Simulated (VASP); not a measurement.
Set up this calculation in VASP 6.6.1, as the native input.

* Task: single point
* Functional: PBEsol
* Dispersion: D3(BJ)
* Potentials or basis: VASP PAW PBE potentials, release 64 (B, As)
* Cutoff: 420 eV
* k mesh: 12 × 12 × 1
* Occupations: gaussian, width 0.04 eV
* Spin: no spin polarisation
* Dipole correction: yes
* Further INCAR settings: ALGO = Normal; EDIFF = 1e-06; NBANDS = 11; NELMDL = -8

The structure of BAs lies in POSCAR:

```
BAs
1.0
    3.3444425135      0.0000000000      0.0000000000
   -1.6722212568      2.8963721782      0.0000000000
    0.0000000000      0.0000000000     21.6800000000
B As
1 1
Direct
    0.3333333333      0.6666666667      0.6592058489
    0.0000000000      0.0000000000      0.6564071938
```

The input as run:

INCAR

```
SYSTEM = BAs
ALGO = Normal
DIPOL = 0.5 0.5 0.658
EDIFF = 1E-6
ENCUT = 420
GGA = PS
GGA_COMPAT = .FALSE.
IDIPOL = 3
ISIF = 2
ISMEAR = 0
IVDW = 12
LASPH = .TRUE.
LCHARG = .FALSE.
LDIPOL = .TRUE.
LREAL = .FALSE.
LWAVE = .FALSE.
NBANDS = 11
NELM = 120
NELMDL = -8
PREC = Accurate
SIGMA = 0.04
```

KPOINTS

```
k-points
0
G
  12 12 1
  0 0 0
```

Potentials or basis: VASP PAW PBE potentials, release 64 (B, As).

Run with:

```sh
$ cat potpaw_PBE.64/B/POTCAR potpaw_PBE.64/As/POTCAR > POTCAR
$ mpirun -np 1 vasp_std > vasp.out
```

Results of the run:

* Largest force: 0.075 eV/Å
* Band gap on the k mesh: 0.73 eV
* Dispersion energy per atom: -0.092 eV

Caveat: semilocal functionals underestimate gaps, and a narrow one can read as zero; the PAW data sets were made with another functional, which shifts forces and pressure a little.

Wall time 52 s on 1 thread of Intel Xeon 8481C, on a shared host, peak memory 0.28 GiB.
